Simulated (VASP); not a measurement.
A run of VASP 6.6.1:

The input INCAR:

```
SYSTEM = Al32O47
PREC = Accurate
ENCUT = 520
EDIFF = 1E-6
ISMEAR = 0
SIGMA = 0.01
LREAL = Auto
LASPH = .TRUE.
NELM = 120
ALGO = Normal
ISIF = 2
LWAVE = .FALSE.
LCHARG = .FALSE.
GGA = PE
NBANDS = 234
GGA_COMPAT = .FALSE.
```

The input KPOINTS:

```
Automatic mesh
0
G
  1 1 1
  0 0 0
```

Contents of POSCAR:

```
Al32O47
1.0
    4.8078835217      2.7758328471      8.7484141900
   -4.8078835212      2.7758328488      8.7484141892
    0.0000000017     -5.5516656896      8.7484141908
Al O
32 47
Direct
    0.3245580331      0.3250835863      0.3245894395
    0.4369830490      0.4200449410      0.4276164717
    0.0743024766      0.0743339824      0.0738989115
    0.1740546626      0.1781672534      0.1770391293
    0.3241866087      0.3245244081      0.8239906059
    0.4261160942      0.4262267854      0.9268657022
    0.0748719026      0.0737951801      0.5740971914
    0.1761704252      0.1761531792      0.6764409856
    0.3242008105      0.8246195480      0.3238037298
    0.4265926599      0.9265948828      0.4259963040
    0.0741182467      0.5735285238      0.0746232240
    0.1769184051      0.6756162482      0.1767202526
    0.3244064637      0.8235522321      0.8242340222
    0.4261678682      0.9258068783      0.9267678549
    0.0769940584      0.5731978674      0.5720574772
    0.1766930953      0.6763336303      0.6759051316
    0.8140888174      0.3226875016      0.3301529930
    0.9265040224      0.4256508092      0.4251419541
    0.5737073564      0.0744713048      0.0745482347
    0.6769470093      0.1760202818      0.1760740893
    0.8244402119      0.3242268418      0.8236752904
    0.9267759511      0.4264667723      0.9256342959
    0.5739353424      0.0721253274      0.5752774323
    0.6770358107      0.1749420791      0.6781374347
    0.8248843935      0.8233763347      0.3239954603
    0.9267728253      0.9262886618      0.4256931162
    0.5745025106      0.5740665857      0.0739449044
    0.6764658147      0.6763426751      0.1761730586
    0.8248239168      0.8235099237      0.8244894454
    0.9266469214      0.9260022314      0.9266964425
    0.5740506840      0.5741873620      0.5742042166
    0.6773254497      0.6756982201      0.6757775259
    0.2218456556      0.0287234280      0.3751014882
    0.4721448136      0.1255926101      0.2782985019
    0.0274710493      0.3757509894      0.2227537266
    0.3750524026      0.2222174995      0.0281361565
    0.1255035624      0.2775930692      0.4726477675
    0.2788723673      0.4718299444      0.1252487513
    0.2226898637      0.0284756966      0.8748921594
    0.4734095734      0.1262661830      0.7761795235
    0.0291559159      0.3751483872      0.7215352283
    0.3766934005      0.2209786828      0.5279904477
    0.1253039524      0.2787152876      0.9717309000
    0.2800662544      0.4713489360      0.6248128782
    0.2236459807      0.5274876331      0.3744747460
    0.4728915482      0.6255978217      0.2775936782
    0.0285761045      0.8752152378      0.2217538598
    0.3756162895      0.7218781380      0.0281981789
    0.1256816770      0.7785029409      0.4715584727
    0.2781182857      0.9726870963      0.1249193354
    0.2223956405      0.5284905391      0.8750356188
    0.4723729222      0.6247370734      0.7782483449
    0.0283250078      0.8753675189      0.7217714451
    0.3753047693      0.7223470473      0.5283263018
    0.1255080942      0.7782631498      0.9719950796
    0.2788342227      0.9716039576      0.6253652826
    0.7219242918      0.0295146678      0.3754597540
    0.9709292079      0.1254552146      0.2788821130
    0.5301734555      0.3745392188      0.2212373744
    0.8757162791      0.2219133582      0.0278731655
    0.7780909876      0.4726474414      0.1246762404
    0.7221457828      0.0279648697      0.8758464793
    0.9722144941      0.1248697201      0.7786127147
    0.5290709958      0.3747870532      0.7206965879
    0.8742789649      0.2222695601      0.5292159347
    0.6254373891      0.2783981048      0.9714636219
    0.7788765072      0.4719051675      0.6246728341
    0.7208198444      0.5290010207      0.3756911099
    0.9721305662      0.6249781829      0.2784066550
    0.5286001368      0.8755208999      0.2218599567
    0.8753990294      0.7220576172      0.0283782569
    0.6255862279      0.7787409263      0.4718247397
    0.7786614776      0.9719837972      0.1254924586
    0.7224000781      0.5283999733      0.8747585519
    0.9728514969      0.6253595813      0.7775821584
    0.5288720371      0.8743744435      0.7222803462
    0.8759655992      0.7220758536      0.5280302075
    0.6255119602      0.7790717065      0.9712126277
    0.7775528572      0.9740559716      0.6240320689
```

Potentials or basis: VASP PAW PBE potentials, release 64 (Al, O).

Launch:

```bash
$ cat potpaw_PBE.64/Al/POTCAR potpaw_PBE.64/O/POTCAR > POTCAR
$ mpirun -np 1 vasp_gam > vasp.out
```

Hardware: 1 thread of Intel Xeon 8259CL, with other jobs on the host.

Task: How long does it take, and how much memory?

Result: Wall time 12 min on 1 thread of Intel Xeon 8259CL, with other jobs on the host, peak memory 0.92 GiB. Counts: scf iterations 16, k points 1.
